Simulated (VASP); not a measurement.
# SnS2 (v_r1.a) in VASP: single point with PBEsol+D4

Aim: the single point of SnS2 (v_r1.a) with PBEsol+D4.

Program: VASP 6.6.1. These are calculated values, not measurements. Logs are shortened: lines on timing, memory, paths and dates and some standing lists are left out, and cuts for length are marked.

## (1) The cell of the first run

The cell holds a slab with vacuum, 9 atoms: a = 6.390 Å, b = 6.390 Å, c = 21.160 Å, α = 90.00°, β = 90.00°, γ = 120.00°.

## (2) Single point, PBEsol+D4

The input, INCAR:

```
PREC = Accurate
ENCUT = 400
EDIFF = 1E-6
ISMEAR = 0
SIGMA = 0.04
LREAL = F
LASPH = T
NELM = 120
ALGO = Normal
ISIF = 2
LWAVE = F
LCHARG = T
LDIPOL = T
IDIPOL = 3
DIPOL = 0.5 0.5 0.422
GGA = PS
IVDW = 13
LELF = T
LVHAR = T
LVACPOTAV = T
NBANDS = 49
GGA_COMPAT = F
NELMDL = -8
```

The input, KPOINTS:

```
regular mesh
0
Gamma
  6 6 1
```

The input, POSCAR:

```
SnS2
1.0
    0.0000000000      6.3900209912      0.0000000000
   -5.5339204846     -3.1950104956      0.0000000000
    0.0000000000      0.0000000000     21.1600000000
S Sn
6 3
Direct
    0.6666670000      0.6666670000      0.3531323043
    0.3333671080      0.9997925237      0.3530618069
    1.0003192171      0.3333837261      0.3531728551
    0.3336515472      0.3329175143      0.4908783730
    1.0000859350      0.6667827484      0.4907950105
    0.6666242849      1.0001250837      0.4907806089
    0.3335004802      0.6666343984      0.4218283458
    0.0002677170     -0.0000028199      0.4217531763
    0.6665887214      0.3332066735      0.4216979138
```

Potentials or basis: VASP PAW PBE potentials, release 64 (S, Sn_d).

Command:

```bash
$ cat potpaw_PBE.64/S/POTCAR potpaw_PBE.64/Sn_d/POTCAR > POTCAR
$ mpirun -np 1 vasp_std > vasp.out
```

OUTCAR:

```text
PREC = Accurate
   ENCUT = 400
   EDIFF = 1E-6
   ISMEAR = 0
   LREAL = F
   LASPH = T
   NELM = 120
   ISIF = 2
   GGA = PS
   IVDW = 13
   NELMDL = -8

 ion  position               nearest neighbor table
   1  0.667  0.667  0.353-   9 2.58   7 2.58   8 2.58
   2  0.333  1.000  0.353-   9 2.58   8 2.58   7 2.58
   3  0.000  0.333  0.353-   8 2.58   7 2.58   9 2.58
   4  0.334  0.333  0.491-   9 2.58   8 2.58   7 2.59
   5  0.000  0.667  0.491-   8 2.58   7 2.58   9 2.58
   6  0.667  0.000  0.491-   7 2.58   9 2.58   8 2.58
   7  0.334  0.667  0.422-   3 2.58   1 2.58   2 2.58   6 2.58   5 2.58   4 2.59   9 3.69   9 3.69
                             8 3.69   8 3.69   8 3.69   9 3.69
   8  0.000  1.000  0.422-   3 2.58   2 2.58   1 2.58   5 2.58   4 2.58   6 2.58   9 3.69   7 3.69
                             7 3.69   7 3.69   9 3.69   9 3.69
   9  0.667  0.333  0.422-   1 2.58   2 2.58   3 2.58   4 2.58   6 2.58   5 2.58   8 3.69   7 3.69
                             7 3.69   8 3.69   8 3.69   7 3.69

  LATTYP: Found a hexagonal cell.
 ALAT       =     6.3900209912
 C/A-ratio  =     3.3114132221

  Lattice vectors:

 A1 = (   0.0000000000,   6.3900209912,   0.0000000000)
 A2 = (  -5.5339204846,  -3.1950104956,   0.0000000000)
 A3 = (   0.0000000000,   0.0000000000,  21.1600000000)

Analysis of symmetry for initial positions (statically):
=====================================================================
 Subroutine PRICEL returns:
 Original cell was already a primitive cell.

 Routine SETGRP: Setting up the symmetry group for a
 hexagonal supercell.

 Subroutine GETGRP returns: Found  1 space group operations
 (whereof  1 operations were pure point group operations)
 out of a pool of 24 trial point group operations.

The static configuration has the point symmetry C_1 .

Analysis of symmetry for dynamics (positions and initial velocities):
=====================================================================
 Subroutine PRICEL returns:
 Original cell was already a primitive cell.

 Routine SETGRP: Setting up the symmetry group for a
 hexagonal supercell.

 Subroutine GETGRP returns: Found  1 space group operations
 (whereof  1 operations were pure point group operations)
 out of a pool of 24 trial point group operations.

The dynamic configuration has the point symmetry C_1 .

 Subroutine INISYM returns: Found  1 space group operations
 (whereof  1 operations are pure point group operations),
 and found     1 'primitive' translations

----------------------------------------------------------------------------------------

                                     Primitive cell

  volume of cell :     748.2571

  direct lattice vectors                    reciprocal lattice vectors
     0.000000000  6.390020991  0.000000000    -0.090351858  0.156494009  0.000000000
    -5.533920485 -3.195010496  0.000000000    -0.180703717  0.000000000  0.000000000
     0.000000000  0.000000000 21.160000000     0.000000000  0.000000000  0.047258979

  length of vectors
     6.390020991  6.390020970 21.160000000     0.180703716  0.180703717  0.047258979

  position of ions in fractional coordinates (direct lattice)
     0.666667000  0.666667000  0.353132304
     0.333367108  0.999792524  0.353061807
     0.000319217  0.333383726  0.353172855
     0.333651547  0.332917514  0.490878373
     0.000085935  0.666782748  0.490795011
     0.666624285  0.000125084  0.490780609
     0.333500480  0.666634398  0.421828346
     0.000267717  0.999997180  0.421753176
     0.666588721  0.333206674  0.421697914

  ion indices of the primitive-cell ions
   primitive index   ion index
                 1           1
                 2           2
                 3           3
                 4           4
                 5           5
                 6           6
                 7           7
                 8           8
                 9           9

----------------------------------------------------------------------------------------

 KPOINTS: regular mesh

Automatic generation of k-mesh.
 Grid dimensions read from file:
 generate k-points for:    6    6    1

 Generating k-lattice:

  Cartesian coordinates                     Fractional coordinates (reciprocal lattice)
    -0.015058643  0.026082335  0.000000000     0.166666667 -0.000000000  0.000000000
    -0.030117286  0.000000000  0.000000000     0.000000000  0.166666667  0.000000000
     0.000000000  0.000000000  0.047258979     0.000000000  0.000000000  1.000000000

  Length of vectors
     0.030117286  0.030117286  0.047258979

  Shift w.r.t. Gamma in fractional coordinates (k-lattice)
     0.000000000  0.000000000  0.000000000

 Subroutine IBZKPT returns following result:
 ===========================================

 Found     20 irreducible k-points:

 Following reciprocal coordinates:
            Coordinates               Weight
  0.000000  0.000000  0.000000      1.000000
  0.166667  0.000000  0.000000      2.000000
  0.000000  0.166667  0.000000      2.000000
 -0.166667  0.166667  0.000000      2.000000
  0.333333  0.000000  0.000000      2.000000
  0.000000  0.333333  0.000000      2.000000
[... 12 lines left out ...]
  0.500000 -0.166667  0.000000      2.000000
  0.333333  0.333333  0.000000      2.000000
   k-points           NKPTS =     20   k-points in BZ     NKDIM =     20   number of bands    NBANDS=     49
   number of dos      NEDOS =    301   number of ions     NIONS =      9
   total plane-waves  NPLWV = 246960
   dimension x,y,z NGX =    42 NGY =   42 NGZ =  140
   dimension x,y,z NGXF=    84 NGYF=   84 NGZF=  280
   ions per type =               6   3
   NGX,Y,Z   is equivalent  to a cutoff of  10.93, 10.93, 11.00 a.u.
   NGXF,Y,Z  is equivalent  to a cutoff of  21.85, 21.85, 22.00 a.u.
 SYSTEM =  unknown system
   PREC   = accura    normal or accurate (medium, high low for compatibility)
   ISTART =      0    job   : 0-new  1-cont  2-samecut
   ICHARG =      2    charge: 1-file 2-atom 10-const
   ISPIN  =      1    spin polarized calculation?
   LNONCOLLINEAR =      F non collinear calculations
   LSORBIT =      F    spin-orbit coupling
   LASPH  =      T    aspherical Exc in radial PAW
   ENCUT  =  400.0 eV  29.40 Ry    5.42 a.u.  10.42 10.42 34.51*2*pi/ulx,y,z
   NELM   =    120;   NELMIN=  2; NELMDL= -8     # of ELM steps
   EDIFF  = 0.1E-05   stopping-criterion for ELM
   LREAL  =      F    real-space projection
   EDIFFG = 0.1E-04   stopping-criterion for IOM
   NSW    =      0    number of steps for IOM
   IBRION =     -1    ionic relax: 0-MD 1-quasi-New 2-CG
   NFREE  =      0    steps in history (QN), initial steepest desc. (CG)
   ISIF   =      2    stress and relaxation
   ISYM   =      2    0-nonsym 1-usesym 2-fastsym
   POTIM  = 0.5000    time-step for ionic-motion
   TEBEG  =    0.0;   TEEND  =   0.0 temperature during run
   PSTRESS=    0.0 pullay stress
   NELECT =      78.0000    total number of electrons
   NUPDOWN=      -1.0000    fix difference up-down
   EMIN   =  10.00;   EMAX   =-10.00  energy-range for DOS
   EFERMI =   0.00;   METHOD = LEGACY
   ISMEAR =     0;   SIGMA  =   0.04  broadening in eV -4-tet -1-fermi 0-gaus
   EFERMI_NEDOS =   21; number of points for ismear=-14 and -15
   IALGO  =     38    algorithm
   IMIX   =      4    mixing-type and parameters
     AMIX     =   0.40;   BMIX     =  1.00
     AMIX_MAG =   1.60;   BMIX_MAG =  1.00
  volume/ion in A,a.u.               =      83.14       561.05
  Fermi-wavevector in a.u.,A,eV,Ry     =   0.770471  1.455978  8.076758  0.593625
  Thomas-Fermi vector in A             =   1.871681
   LORBIT       =      0    0 simple, 1 ext, 2 COOP (PROOUT), +10 PAW based schemes
   GGA     = PS    functional components
   LHFCALC =     F    Hartree Fock is set to
   AEXX    =    0.0000 exact exchange contribution
   IVDW    =    13    specifies the selected vdW correction
   LEPSILON=     F    determine dielectric tensor
   LRPA    =     F    only Hartree local field effects (RPA)
 non-spin polarized calculation
 Gauss-broadening in eV      SIGMA  =   0.04
  energy-cutoff  :      400.00
  volume of cell :      748.26
 maximum number of plane-waves:     13620
 NGX is ok and might be reduce to    42
   NGX = 21   NGY = 21   NGZ = 69

 dipolmoment           0.000000      0.000000     -0.000000 electrons x Angstroem

 number of electron      78.0000012 magnetization

 dipolmoment           0.000000      0.000000      0.004766 electrons x Angstroem

 Free energy of the ion-electron system (eV)
  ---------------------------------------------------
  ext. energy  EPLUGINS =         0.00000000
  ---------------------------------------------------
  free energy    TOTEN  =       -42.69748858 eV

  energy without entropy =      -42.69748858  energy(sigma->0) =      -42.69748858

 E-fermi :  -3.5759     XC(G=0):  -3.1435

 val. band max:       -3.7698209765   @ k =  -0.3333   0.1667   0.0000
 cond. band min:      -2.2024980252   @ k =   0.5000   0.0000   0.0000
 fundamental gap:      1.5673229513
 Fermi energy:        -3.5758911480

 k-point     1 :       0.0000    0.0000    0.0000
  band No.  band energies     occupation
      1     -24.4229      2.00000
      2     -24.4228      2.00000
      3     -24.4217      2.00000
      4     -24.4217      2.00000
      5     -24.3979      2.00000
      6     -24.3979      2.00000
[... 41 lines left out ...]
     48       2.5187      0.00000
     49       2.5267      0.00000

 k-point     2 :       0.1667    0.0000    0.0000
  band No.  band energies     occupation
      1     -24.4455      2.00000
      2     -24.4397      2.00000
      3     -24.4034      2.00000
      4     -24.4025      2.00000
      5     -24.3984      2.00000
      6     -24.3934      2.00000
[... 41 lines left out ...]
     48       2.4454      0.00000
     49       2.7354      0.00000

 k-point     3 :       0.0000    0.1667    0.0000
  band No.  band energies     occupation
      1     -24.4455      2.00000
      2     -24.4397      2.00000
      3     -24.4034      2.00000
      4     -24.4025      2.00000
      5     -24.3985      2.00000
      6     -24.3934      2.00000
[... 41 lines left out ...]
     48       2.4454      0.00000
     49       2.7319      0.00000

 k-point     4 :      -0.1667    0.1667    0.0000
  band No.  band energies     occupation
      1     -24.4455      2.00000
      2     -24.4397      2.00000
      3     -24.4034      2.00000
      4     -24.4025      2.00000
      5     -24.3985      2.00000
      6     -24.3934      2.00000
[... 769 lines left out ...]
     48       2.5297      0.00000
     49       2.5365      0.00000

 k-point    19 :       0.5000   -0.1667    0.0000
  band No.  band energies     occupation
      1     -24.4665      2.00000
      2     -24.4489      2.00000
      3     -24.4334      2.00000
      4     -24.3788      2.00000
      5     -24.3780      2.00000
      6     -24.3730      2.00000
[... 41 lines left out ...]
     48       2.5299      0.00000
     49       2.5373      0.00000

 k-point    20 :       0.3333    0.3333    0.0000
  band No.  band energies     occupation
      1     -24.4539      2.00000
      2     -24.4537      2.00000
      3     -24.4535      2.00000
      4     -24.3723      2.00000
      5     -24.3721      2.00000
      6     -24.3720      2.00000
[... 41 lines left out ...]
     48       2.5107      0.00000
     49       2.8631      0.00000

------------------------ aborting loop because EDIFF is reached ----------------------------------------

  DFT-D4 for vdW energy calculation

  Edisp (eV):   -1.17427

  FORCE on cell =-STRESS in cart. coord.  units (eV):
  Direction    XX          YY          ZZ          XY          YZ          ZX
  --------------------------------------------------------------------------------------
  -------------------------------------------------------------------------------------
  Total      -3.50141    -3.50136    -0.16547     0.00002    -0.00064    -0.00059
  in kB      -7.49726    -7.49716    -0.35431     0.00005    -0.00137    -0.00125
  external pressure =       -5.12 kB  Pullay stress =        0.00 kB

 VOLUME and BASIS-vectors are now :
 -----------------------------------------------------------------------------
  energy-cutoff  :      400.00
  volume of cell :      748.26
      direct lattice vectors                 reciprocal lattice vectors
     0.000000000  6.390020991  0.000000000    -0.090351858  0.156494009  0.000000000
    -5.533920485 -3.195010496  0.000000000    -0.180703717  0.000000000  0.000000000
     0.000000000  0.000000000 21.160000000     0.000000000  0.000000000  0.047258979

 POSITION                                       TOTAL-FORCE (eV/Angst)
 -----------------------------------------------------------------------------------
     -3.68928      2.13001      7.47228         0.000197      0.001541     -0.031692
     -5.53277     -1.06412      7.47079        -0.000846      0.000215     -0.027936
     -1.84492     -1.06312      7.47314         0.000782     -0.001615     -0.034745
     -1.84234      1.06837     10.38699        -0.011237     -0.012895     -0.057116
     -3.68992     -2.12983     10.38522         0.008656      0.000975     -0.048741
     -0.00069      4.25934     10.38492         0.002318      0.011614     -0.045926
     -3.68910      0.00117      8.92589         0.002718     -0.001399      0.082256
     -5.53390     -3.19329      8.92430         0.001430     -0.004942      0.082444
     -1.84394      3.19492      8.92313        -0.004019      0.006507      0.081456
 -----------------------------------------------------------------------------------
    total drift:                               -0.000018     -0.000059     -0.001220

  FREE ENERGIE OF THE ION-ELECTRON SYSTEM (eV)
  ---------------------------------------------------
  free  energy   TOTEN  =       -43.8717596177 eV

  energy  without entropy=      -43.8717596177  energy(sigma->0) =      -43.87175962

 vacuum level on the upper side and lower side of the slab         3.076         3.052
```

Run time: 16 min. Hardware: 1 thread of Intel Xeon Platinum 8375C at 2.90GHz (Ice Lake), shared host; peak memory 0.75 GiB.

Results:

| Property | Result |
| --- | --- |
| Free energy | -43.8718 eV |
| Largest force | 0.083 eV/Å |
| Band gap on the k mesh | 1.57 eV |
| Dispersion energy per atom | -0.130 eV |

Forces in eV/Å, atoms in the order of the input:
```
S    0.000  0.002 -0.032
S   -0.001  0.000 -0.028
S    0.001 -0.002 -0.035
S   -0.011 -0.013 -0.057
S    0.009  0.001 -0.049
S    0.002  0.012 -0.046
Sn   0.003 -0.001  0.082
Sn   0.001 -0.005  0.082
Sn  -0.004  0.007  0.081
```

Levels at points of the mesh, in eV from the valence-band top:
```
           k point  band 37  band 38  band 39  band 40  band 41  band 42
(0.00, 0.00, 0.00)    -0.51    -0.11    -0.11     2.36     2.75     2.75
(0.50, 0.00, 0.00)    -0.25    -0.25    -0.23     1.57     2.89     2.89
(0.00, 0.50, 0.00)    -0.25    -0.25    -0.23     1.57     2.89     2.89
(0.50, 0.50, 0.00)    -0.25    -0.25    -0.23     1.57     2.89     2.89
```

Caveat: the PAW data sets were made with another functional, which shifts forces and pressure a little; spin-orbit coupling is left out, which moves the levels of the heavy elements.
